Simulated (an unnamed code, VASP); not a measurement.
Two plane-wave programs on TiAl3

INCAR

```
ALGO = Normal ; EDIFF = 1E-6
ENCUT = 520 ; GGA = PE
ISIF = 2 ; ISMEAR = 0
LASPH = True ; LCHARG = True
LELF = True ; LREAL = False
LVHAR = True ; LWAVE = False
NBANDS = 18 ; NELM = 80
PREC = Accurate ; SIGMA = 0.1
```

The input KPOINTS:

```
k-points
0
Gamma
  6 6 6
```

File POSCAR:

```
TiAl3
1.0
   -1.9111068200      1.9111068200      4.2806687400
    1.9111068200     -1.9111068200      4.2806687400
    1.9111068200      1.9111068200     -4.2806687400
Ti Al
1 3
Direct
    0.0000000000      0.0000000000      0.0000000000
    0.5000000000      0.5000000000      0.0000000000
    0.7500000000      0.2500000000      0.5000000000
    0.2500000000      0.7500000000      0.5000000000
```

Input for the unnamed code:

```yaml
crystal:
  lattice:
    - [-1.91110682, 1.91110682, 4.28066874]
    - [1.91110682, -1.91110682, 4.28066874]
    - [1.91110682, 1.91110682, -4.28066874]
  atoms:
    - { symbol: Ti, position: [0.0, 0.0, 0.0] }
    - { symbol: Al, position: [0.5, 0.5, 0.0] }
    - { symbol: Al, position: [0.75, 0.25, 0.5] }
    - { symbol: Al, position: [0.25, 0.75, 0.5] }
basis:
  ecutwfc: 420
kpoints:
  mp_grid: { grid: [6, 6, 6] }
hamiltonian:
  xc: pbe
scf:
  occupations: { method: gaussian, width: 0.1 }
  lower_state_search: "off"
output:
  forces: true
  stress: true
  eigenvalues: true
```

Alike in both runs: task single point; functional PBE; k mesh 6 × 6 × 6; occupations gaussian, width 0.1 eV; no spin polarisation.

|  | VASP | unnamed code |
| --- | --- | --- |
| version | VASP 6.6.1 | unnamed code |
| potentials or method | VASP PAW PBE potentials, release 64 (Ti_sv, Al) | scalar-relativistic, plane waves, PAW |
| plane-wave cutoff (eV) | 520 | 420 |
| valence electrons in the cell | 21 | 21 |

VASP gave:

| Property | Result |
| --- | --- |
| gap on the k mesh at the Fermi level (eV) | none |
| pressure (GPa) | 2.0 |
| traceless stress, the component that is largest in VASP (GPa) | 0.14 |

Problem. Estimate the unnamed code's values.

Solution. gap on the k mesh at the Fermi level (eV): none; pressure (GPa): 2.1; traceless stress, the component that is largest in VASP (GPa): 0.14.

A gap of «none» marks a metal or a gap that the smearing closes. The functional is the same, so the differences come from potentials, cutoffs and numerics.

The k mesh is coarse, so the values compare programs but aren't converged.

How long it took:

- unnamed code: 3.2 s of wall time on 1 thread of an Intel Xeon at 2.7 GHz, started by `dft run input.yaml --threads 1 --pin off --max-ram 2560MiB --backend cpu --events-out ev --progress --plain --runs-dir out`.

Each run was timed once on a shared host, so it is rough. A time includes anything else that the run computed. The unnamed code was a development build.
